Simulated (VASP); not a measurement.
# SiC in VASP: single point with PBE

Aim: the single point of SiC with PBE.

Program: VASP 6.6.1. These are calculated values, not measurements. Logs are shortened: lines on timing, memory, paths and dates and some standing lists are left out, and cuts for length are marked.

### Step 1. The cell of the first run

The cell holds a slab with vacuum, 8 atoms: a = 3.093 Å, b = 5.071 Å, c = 17.571 Å, α = 90.00°, β = 90.00°, γ = 90.00°.

### Step 2. Single point, PBE

File INCAR:

```
SYSTEM = SiC
PREC = Accurate
ENCUT = 520
EDIFF = 1E-6
ISMEAR = 0
SIGMA = 0.03
LREAL = .False.
LASPH = .True.
NELM = 120
ALGO = Normal
ISIF = 2
LWAVE = .False.
LCHARG = .True.
LDIPOL = .True.
IDIPOL = 3
DIPOL = 0.5 0.5 0.500
GGA = PE
LELF = .True.
LVHAR = .True.
LVACPOTAV = .True.
NBANDS = 26
GGA_COMPAT = .False.
NELMDL = -8
```

File KPOINTS:

```
regular mesh
0
Gamma
  8 6 1
  0 0 0
```

File POSCAR:

```
SiC
1.0
    3.0928651135      0.0000000000      0.0000000000
    0.0000000000      5.0710937738      0.0000000000
    0.0000000000      0.0000000000     17.5713554469
Si C
4 4
Direct
    0.5000000000     -0.0240767140      0.4147792741
    0.0000000000      0.5027926102      0.4413422231
    1.0000000000      0.0028061715      0.5586525765
    0.5000000000      0.4759201512      0.5852187674
    0.5000000000      0.6341646763      0.4031673962
    0.0000000000      0.1331088753      0.4456712049
    1.0000000000      0.6331167279      0.5543361539
    0.5000000000      0.1341675015      0.5968324040
```

Potentials or basis: VASP PAW PBE potentials, release 64 (Si, C).

Started as:

```bash
$ cat potpaw_PBE.64/Si/POTCAR potpaw_PBE.64/C/POTCAR > POTCAR
$ mpirun -np 1 vasp_std > vasp.out
```

OUTCAR:

```text
SYSTEM = SiC
   PREC = Accurate
   ENCUT = 520
   EDIFF = 1E-6
   ISMEAR = 0
   LREAL = .False.
   LASPH = .True.
   NELM = 120
   ISIF = 2
   GGA = PE
   NELMDL = -8

 ion  position               nearest neighbor table
   1  0.500  0.976  0.415-   5 1.75   6 1.82   6 1.82   2 2.89   2 2.89   3 2.97   3 2.97   2 3.12
                             2 3.12
   2  0.000  0.503  0.441-   5 1.81   5 1.81   6 1.88   7 2.09   1 2.89   1 2.89   4 2.97   4 2.97
                             1 3.12   1 3.12
   3  0.000  0.003  0.559-   8 1.81   8 1.81   7 1.88   6 2.09   4 2.89   4 2.89   1 2.97   1 2.97
                             4 3.12   4 3.12
   4  0.500  0.476  0.585-   8 1.75   7 1.82   7 1.82   3 2.89   3 2.89   2 2.97   2 2.97   3 3.12
                             3 3.12
   5  0.500  0.634  0.403-   1 1.75   2 1.81   2 1.81
   6  0.000  0.133  0.446-   1 1.82   1 1.82   2 1.88   3 2.09
   7  0.000  0.633  0.554-   4 1.82   4 1.82   3 1.88   2 2.09
   8  0.500  0.134  0.597-   4 1.75   3 1.81   3 1.81

  LATTYP: Found a simple orthorhombic cell.
 ALAT       =     3.0928651135
 B/A-ratio  =     1.6396103896
 C/A-ratio  =     5.6812550183

  Lattice vectors:

 A1 = (   3.0928651135,   0.0000000000,   0.0000000000)
 A2 = (   0.0000000000,   5.0710937738,   0.0000000000)
 A3 = (   0.0000000000,   0.0000000000,  17.5713554469)

Analysis of symmetry for initial positions (statically):
=====================================================================
 Subroutine PRICEL returns:
 Original cell was already a primitive cell.

 Routine SETGRP: Setting up the symmetry group for a
 simple orthorhombic supercell.

 Subroutine GETGRP returns: Found  2 space group operations
 (whereof  2 operations were pure point group operations)
 out of a pool of  8 trial point group operations.

The static configuration has the point symmetry C_1h.

Analysis of symmetry for dynamics (positions and initial velocities):
=====================================================================
 Subroutine PRICEL returns:
 Original cell was already a primitive cell.

 Routine SETGRP: Setting up the symmetry group for a
 simple orthorhombic supercell.

 Subroutine GETGRP returns: Found  2 space group operations
 (whereof  2 operations were pure point group operations)
 out of a pool of  8 trial point group operations.

The dynamic configuration has the point symmetry C_1h.

 Subroutine INISYM returns: Found  2 space group operations
 (whereof  2 operations are pure point group operations),
 and found     1 'primitive' translations

----------------------------------------------------------------------------------------

                                     Primitive cell

  volume of cell :     275.5928

  direct lattice vectors                    reciprocal lattice vectors
     3.092865113  0.000000000  0.000000000     0.323324802  0.000000000  0.000000000
     0.000000000  5.071093774  0.000000000     0.000000000  0.197196117  0.000000000
     0.000000000  0.000000000 17.571355447     0.000000000  0.000000000  0.056910806

  length of vectors
     3.092865113  5.071093774 17.571355447     0.323324802  0.197196117  0.056910806

  position of ions in fractional coordinates (direct lattice)
     0.500000000  0.975923286  0.414779274
     0.000000000  0.502792610  0.441342223
     0.000000000  0.002806171  0.558652577
     0.500000000  0.475920151  0.585218767
     0.500000000  0.634164676  0.403167396
     0.000000000  0.133108875  0.445671205
     0.000000000  0.633116728  0.554336154
     0.500000000  0.134167502  0.596832404

  ion indices of the primitive-cell ions
   primitive index   ion index
                 1           1
                 2           2
                 3           3
                 4           4
                 5           5
                 6           6
                 7           7
                 8           8

----------------------------------------------------------------------------------------

 KPOINTS: regular mesh

Automatic generation of k-mesh.
 Grid dimensions read from file:
 generate k-points for:    8    6    1

 Generating k-lattice:

  Cartesian coordinates                     Fractional coordinates (reciprocal lattice)
     0.040415600  0.000000000  0.000000000     0.125000000  0.000000000  0.000000000
     0.000000000  0.032866019  0.000000000     0.000000000  0.166666667  0.000000000
     0.000000000  0.000000000  0.056910806     0.000000000  0.000000000  1.000000000

  Length of vectors
     0.040415600  0.032866019  0.056910806

  Shift w.r.t. Gamma in fractional coordinates (k-lattice)
     0.000000000  0.000000000  0.000000000

 Subroutine IBZKPT returns following result:
 ===========================================

 Found     20 irreducible k-points:

 Following reciprocal coordinates:
            Coordinates               Weight
  0.000000  0.000000  0.000000      1.000000
  0.125000  0.000000  0.000000      2.000000
  0.250000  0.000000  0.000000      2.000000
  0.375000  0.000000  0.000000      2.000000
  0.500000  0.000000  0.000000      1.000000
  0.000000  0.166667  0.000000      2.000000
[... 12 lines left out ...]
  0.375000  0.500000  0.000000      2.000000
  0.500000  0.500000  0.000000      1.000000
   k-points           NKPTS =     20   k-points in BZ     NKDIM =     20   number of bands    NBANDS=     26
   number of dos      NEDOS =    301   number of ions     NIONS =      8
   total plane-waves  NPLWV = 134400
   dimension x,y,z NGX =    24 NGY =   40 NGZ =  140
   dimension x,y,z NGXF=    48 NGYF=   80 NGZF=  280
   ions per type =               4   4
   NGX,Y,Z   is equivalent  to a cutoff of  12.90, 13.11, 13.25 a.u.
   NGXF,Y,Z  is equivalent  to a cutoff of  25.80, 26.23, 26.49 a.u.
 SYSTEM =  SiC
   PREC   = accura    normal or accurate (medium, high low for compatibility)
   ISTART =      0    job   : 0-new  1-cont  2-samecut
   ICHARG =      2    charge: 1-file 2-atom 10-const
   ISPIN  =      1    spin polarized calculation?
   LNONCOLLINEAR =      F non collinear calculations
   LSORBIT =      F    spin-orbit coupling
   LASPH  =      T    aspherical Exc in radial PAW
   ENCUT  =  520.0 eV  38.22 Ry    6.18 a.u.   5.75  9.43 32.67*2*pi/ulx,y,z
   NELM   =    120;   NELMIN=  2; NELMDL= -8     # of ELM steps
   EDIFF  = 0.1E-05   stopping-criterion for ELM
   LREAL  =      F    real-space projection
   EDIFFG = 0.1E-04   stopping-criterion for IOM
   NSW    =      0    number of steps for IOM
   IBRION =     -1    ionic relax: 0-MD 1-quasi-New 2-CG
   NFREE  =      0    steps in history (QN), initial steepest desc. (CG)
   ISIF   =      2    stress and relaxation
   ISYM   =      2    0-nonsym 1-usesym 2-fastsym
   POTIM  = 0.5000    time-step for ionic-motion
   TEBEG  =    0.0;   TEEND  =   0.0 temperature during run
   PSTRESS=    0.0 pullay stress
   NELECT =      32.0000    total number of electrons
   NUPDOWN=      -1.0000    fix difference up-down
   EMIN   =  10.00;   EMAX   =-10.00  energy-range for DOS
   EFERMI =   0.00;   METHOD = LEGACY
   ISMEAR =     0;   SIGMA  =   0.03  broadening in eV -4-tet -1-fermi 0-gaus
   EFERMI_NEDOS =   21; number of points for ismear=-14 and -15
   IALGO  =     38    algorithm
   IMIX   =      4    mixing-type and parameters
     AMIX     =   0.40;   BMIX     =  1.00
     AMIX_MAG =   1.60;   BMIX_MAG =  1.00
  volume/ion in A,a.u.               =      34.45       232.47
  Fermi-wavevector in a.u.,A,eV,Ry     =   0.798673  1.509273  8.678859  0.637878
  Thomas-Fermi vector in A             =   1.905629
   LORBIT       =      0    0 simple, 1 ext, 2 COOP (PROOUT), +10 PAW based schemes
   GGA     = PE    functional components
   LHFCALC =     F    Hartree Fock is set to
   AEXX    =    0.0000 exact exchange contribution
   IVDW    =     0    specifies the selected vdW correction
   LEPSILON=     F    determine dielectric tensor
   LRPA    =     F    only Hartree local field effects (RPA)
 non-spin polarized calculation
 Gauss-broadening in eV      SIGMA  =   0.03
  energy-cutoff  :      520.00
  volume of cell :      275.59
 maximum number of plane-waves:      7458
 NGX is ok and might be reduce to    24
   NGX = 11   NGY = 19   NGZ = 65

 number of electron      31.9999998 magnetization

 dipolmoment           0.000000      0.000000      0.000057 electrons x Angstroem

 Free energy of the ion-electron system (eV)
  ---------------------------------------------------
  ext. energy  EPLUGINS =         0.00000000
  ---------------------------------------------------
  free energy    TOTEN  =       -55.90253532 eV

  energy without entropy =      -55.90253532  energy(sigma->0) =      -55.90253532

 E-fermi :  -0.9280     XC(G=0):  -4.3039

 val. band max:       -1.0728650551   @ k =   0.1250   0.0000   0.0000
 cond. band min:       0.1777659160   @ k =   0.5000   0.3333   0.0000
 fundamental gap:      1.2506309711
 Fermi energy:        -0.9279988750

 k-point     1 :       0.0000    0.0000    0.0000
  band No.  band energies     occupation
      1     -16.4146      2.00000
      2     -14.6453      2.00000
      3     -12.8781      2.00000
      4     -11.6093      2.00000
      5      -9.7884      2.00000
      6      -8.5760      2.00000
[... 18 lines left out ...]
     25       5.0982      0.00000
     26       5.4670      0.00000

 k-point     2 :       0.1250    0.0000    0.0000
  band No.  band energies     occupation
      1     -16.2146      2.00000
      2     -14.4570      2.00000
      3     -12.7213      2.00000
      4     -11.5315      2.00000
      5      -9.6131      2.00000
      6      -8.4223      2.00000
[... 18 lines left out ...]
     25       5.4402      0.00000
     26       5.5341      0.00000

 k-point     3 :       0.2500    0.0000    0.0000
  band No.  band energies     occupation
      1     -15.6252      2.00000
      2     -13.9075      2.00000
      3     -12.2991      2.00000
      4     -11.4720      2.00000
      5      -9.1418      2.00000
      6      -8.2039      2.00000
[... 18 lines left out ...]
     25       5.8577      0.00000
     26       6.1329      0.00000

 k-point     4 :       0.3750    0.0000    0.0000
  band No.  band energies     occupation
      1     -14.6943      2.00000
      2     -13.0621      2.00000
      3     -12.0333      2.00000
      4     -11.8734      2.00000
      5      -8.7998      2.00000
      6      -8.3352      2.00000
[... 18 lines left out ...]
     25       6.2031      0.00000
     26       6.7478      0.00000

 k-point     5 :       0.5000    0.0000    0.0000
  band No.  band energies     occupation
      1     -13.8268      2.00000
      2     -12.9069      2.00000
      3     -12.1568      2.00000
      4     -12.1568      2.00000
      5      -8.6649      2.00000
      6      -8.3823      2.00000
[... 18 lines left out ...]
     25       6.5655      0.00000
     26       7.5168      0.00000

 k-point     6 :       0.0000    0.1667    0.0000
  band No.  band energies     occupation
      1     -16.2830      2.00000
      2     -14.5410      2.00000
      3     -13.3894      2.00000
      4     -11.9956      2.00000
      5      -9.0702      2.00000
      6      -8.3398      2.00000
[... 311 lines left out ...]
 k-point    17 :       0.1250    0.5000    0.0000
  band No.  band energies     occupation
      1     -15.0753      2.00000
      2     -15.0748      2.00000
      3     -13.3271      2.00000
      4     -13.3268      2.00000
      5      -7.2272      2.00000
      6      -7.2267      2.00000
[... 18 lines left out ...]
     25       5.6410      0.00000
     26       5.6410      0.00000

 k-point    18 :       0.2500    0.5000    0.0000
  band No.  band energies     occupation
      1     -14.5142      2.00000
      2     -14.5137      2.00000
      3     -12.8575      2.00000
      4     -12.8573      2.00000
      5      -7.8613      2.00000
      6      -7.8609      2.00000
[... 18 lines left out ...]
     25       6.1680      0.00000
     26       6.1685      0.00000

 k-point    19 :       0.3750    0.5000    0.0000
  band No.  band energies     occupation
      1     -13.6579      2.00000
      2     -13.6573      2.00000
      3     -12.3123      2.00000
      4     -12.3120      2.00000
      5      -9.1433      2.00000
      6      -9.1429      2.00000
[... 18 lines left out ...]
     25       6.0822      0.00000
     26       6.0828      0.00000

 k-point    20 :       0.5000    0.5000    0.0000
  band No.  band energies     occupation
      1     -12.9570      2.00000
      2     -12.9561      2.00000
      3     -12.2892      2.00000
      4     -12.2889      2.00000
      5      -9.3503      2.00000
      6      -9.3496      2.00000
[... 18 lines left out ...]
     25       6.5175      0.00000
     26       6.5183      0.00000

------------------------ aborting loop because EDIFF is reached ----------------------------------------

  FORCE on cell =-STRESS in cart. coord.  units (eV):
  Direction    XX          YY          ZZ          XY          YZ          ZX
  --------------------------------------------------------------------------------------
  -------------------------------------------------------------------------------------
  Total        4.4337567      4.6169196     -0.0642770      0.0000000     -0.0002141      0.0000000
  in kB       25.7759424     26.8407721     -0.3736785      0.0000000     -0.0012446      0.0000000
  external PRESSURE =      17.4143453 kB  Pullay stress =       0.0000000 kB

 VOLUME and BASIS-vectors are now :
 -----------------------------------------------------------------------------
  energy-cutoff  :      520.00
  volume of cell :      275.59
      direct lattice vectors                 reciprocal lattice vectors
     3.092865113  0.000000000  0.000000000     0.323324802  0.000000000  0.000000000
     0.000000000  5.071093774  0.000000000     0.000000000  0.197196117  0.000000000
     0.000000000  0.000000000 17.571355447     0.000000000  0.000000000  0.056910806

 POSITION                                       TOTAL-FORCE (eV/Angst)
 -----------------------------------------------------------------------------------
      1.54643      4.94900      7.28823         0.000000     -0.004272      0.009792
      0.00000      2.54971      7.75498         0.000000     -0.005472     -0.000784
      0.00000      0.01423      9.81628         0.000000     -0.006513      0.002889
      1.54643      2.41344     10.28309         0.000000     -0.003311     -0.009431
      1.54643      3.21591      7.08420         0.000000     -0.005008     -0.000089
      0.00000      0.67501      7.83105         0.000000      0.014938      0.004690
      0.00000      3.21059      9.74044         0.000000      0.015054     -0.006659
      1.54643      0.68038     10.48715         0.000000     -0.005416     -0.000408
 -----------------------------------------------------------------------------------
    total drift:                                0.000000     -0.000086      0.000002

  FREE ENERGIE OF THE ION-ELECTRON SYSTEM (eV)
  ---------------------------------------------------
  free  energy   TOTEN  =       -55.9025353200 eV

  energy  without entropy=      -55.9025353200  energy(sigma->0) =      -55.90253532

 vacuum level on the upper side and lower side of the slab         4.135         4.135
```

Wall time 6.6 min (1 thread of Intel Xeon 8259CL, shared host); peak memory 0.42 GiB.

Results:

| Property | Result |
| --- | --- |
| Free energy | -55.9025 eV |
| Largest force | 0.016 eV/Å |
| Band gap on the k mesh | 1.25 eV (least direct gap 2.05 eV) |

Forces in eV/Å, atoms in the order of the input:
```
Si   0.000 -0.004  0.010
Si   0.000 -0.005 -0.001
Si   0.000 -0.007  0.003
Si   0.000 -0.003 -0.009
C    0.000 -0.005  0.000
C    0.000  0.015  0.005
C    0.000  0.015 -0.007
C    0.000 -0.005  0.000
```

Levels at points of the mesh, in eV from the valence-band top:
```
           k point  band 14  band 15  band 16  band 17  band 18  band 19
(0.00, 0.00, 0.00)    -1.20    -0.99    -0.15     2.10     2.86     3.18
(0.50, 0.00, 0.00)    -1.80    -1.63    -0.70     1.52     3.14     3.97
(0.00, 0.50, 0.00)    -1.88    -1.20    -1.20     2.36     2.36     4.03
(0.50, 0.50, 0.00)    -2.69    -0.93    -0.93     1.71     1.71     3.93
```
